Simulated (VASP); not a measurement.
Si3C4:

```
CELL_PARAMETERS angstrom
3.01015 0.00000 0.00000
-1.50508 2.60687 0.00000
0.00000 0.00000 8.87022
ATOMIC_POSITIONS crystal
Si 0.00000 0.00000 0.50000
Si 0.66667 0.33333 0.17251
Si 0.33333 0.66667 0.82749
C 0.00000 0.00000 0.08834
C 0.33333 0.66667 0.61980
C 0.00000 0.00000 0.91166
C 0.66667 0.33333 0.38020
```

The cell was generated, and may not be a known phase.

| Item | Value |
| --- | --- |
| Program | VASP 6.6.1 |
| Task | relaxation of cell and atoms |
| Functional | PBE |
| Potentials or basis | VASP PAW PBE potentials, release 64 (Si, C) |
| Cutoff | 600 eV |
| k mesh | 6 × 6 × 2 |
| Occupations | gaussian, width 0.1 eV |
| Spin | no spin polarisation |

At the start: pressure -0.3 GPa; volume 9.94 Å³/atom.

Problem. How do energy, volume and symmetry change on relaxing?

Solution. Over 6 steps the energy falls by 4.5 meV/atom and the volume is 9.91 Å³/atom (-0.4 %); space group P-3m1 (No. 164, to 0.1 Å) before and after.

Step by step:
```csv
step,energy change (eV),largest force (eV/Å),pressure (GPa),volume (Å³)
1,0.0000,0.7830,-0.34,69.61
2,0.0041,0.7304,0.79,69.39
3,-0.0268,0.1322,0.05,69.50
4,-0.0304,0.1314,-0.39,69.50
5,-0.0312,0.0507,-0.26,69.50
6,-0.0314,0.0363,0.08,69.36
```

Final structure:
```
Si C
1.0
     3.00061    0.00000    0.00000
    -1.50031    2.59861    0.00000
     0.00000    0.00000    8.89543
Si C
3 4
Direct
  0.00000 0.00000 0.50000
  0.66667 0.33333 0.17341
  0.33333 0.66667 0.82659
  0.00000 0.00000 0.08561
  0.33333 0.66667 0.62164
  0.00000 0.00000 0.91439
  0.66667 0.33333 0.37836
```

Caveat: the k points lie up to 0.40 Å⁻¹ apart in the final cell, too coarse for converged energies and pressures of a metal.

The PBE cell relaxation behind this (7 atoms in its input) took 48 s (wall time) on one MPI rank of Intel Xeon (Emerald Rapids). The command was `mpirun -np 1 vasp_std > vasp.out`. The host was shared, so the time is rough.
